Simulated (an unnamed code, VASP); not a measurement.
H: VASP beside the unnamed code

File INCAR:

```
SYSTEM = H
PREC = Accurate
ENCUT = 520
EDIFF = 1E-7
ISMEAR = 0
SIGMA = 0.02
LREAL = .FALSE.
LASPH = .TRUE.
NELM = 60
ALGO = Normal
ISIF = 2
LWAVE = .FALSE.
LCHARG = .FALSE.
GGA = PE
NBANDS = 10
```

Contents of KPOINTS:

```
Automatic mesh
0
G
  9 9 6
  0 0 0
```

Contents of POSCAR:

```
H
1.0
    3.9537598818      0.0150917126      0.0146692982
   -1.9638101344      3.4286492661     -0.0239629016
    0.0192782471     -0.0252333078      5.1941250005
H
4
Direct
    0.3584709222      0.6745839181      0.1544278259
    0.6408328753      0.3253830057      0.6829139843
    0.6757702051      0.3302963302      0.8213739989
    0.3249259974      0.6697367461      0.3412841909
```

Input for the unnamed code:

```yaml
crystal:
  lattice:
    - [3.9537598818, 0.0150917126, 0.0146692982]
    - [-1.9638101344, 3.4286492661, -0.0239629016]
    - [0.0192782471, -0.0252333078, 5.1941250005]
  atoms:
    - { symbol: H, position: [0.3584709222, 0.6745839181, 0.1544278259] }
    - { symbol: H, position: [0.6408328753, 0.3253830057, 0.6829139843] }
    - { symbol: H, position: [0.6757702051, 0.3302963302, 0.8213739989] }
    - { symbol: H, position: [0.3249259974, 0.6697367461, 0.3412841909] }
basis:
  ecutwfc: 420
kpoints:
  mp_grid: { grid: [9, 9, 6] }
hamiltonian:
  xc: pbe
scf:
  occupations: { method: gaussian, width: 0.02 }
output:
  forces: true
  stress: true
  eigenvalues: true
```

Change from the starting cell: all atoms moved at random, cell strained at random.

Alike in both runs: task single point; functional PBE; k mesh 9 × 9 × 6; occupations gaussian, width 0.02 eV; no spin polarisation.

```csv
,VASP,unnamed code
version,VASP 6.6.1,unnamed code
potentials or method,"VASP PAW PBE potentials, release 64 (H)","scalar-relativistic, plane waves, PAW"
plane-wave cutoff (eV),520,420
valence electrons in the cell,4,4
```

```tsv
	VASP	unnamed code	unnamed code less VASP
gap on the k mesh at the Fermi level (eV)	7.94	7.94	-0.002
least direct gap on the mesh (eV)	7.96	7.95	-0.002
pressure (GPa)	-2.7	-2.6	+0.12
traceless stress, the component that is largest in VASP (GPa)	-5.15	-5.12	+0.025
rms of the force components (eV/Å)	1.683	1.682	-0.0006
```

Atom by atom the forces differ by 0.006 eV/Å (rms over components).

Run times:

- unnamed code: 16 s of wall time on 1 thread (processor not recorded), started by `dft run input.yaml --threads 1 --pin off --max-ram 1331MiB --backend cpu --events-out ev --progress --plain --runs-dir out`.

Each time is that of a single run on a host shared with other jobs, which can slow it. A run may also have computed things that aren't shown. The unnamed code was a development build. These times show the scale of the cost.
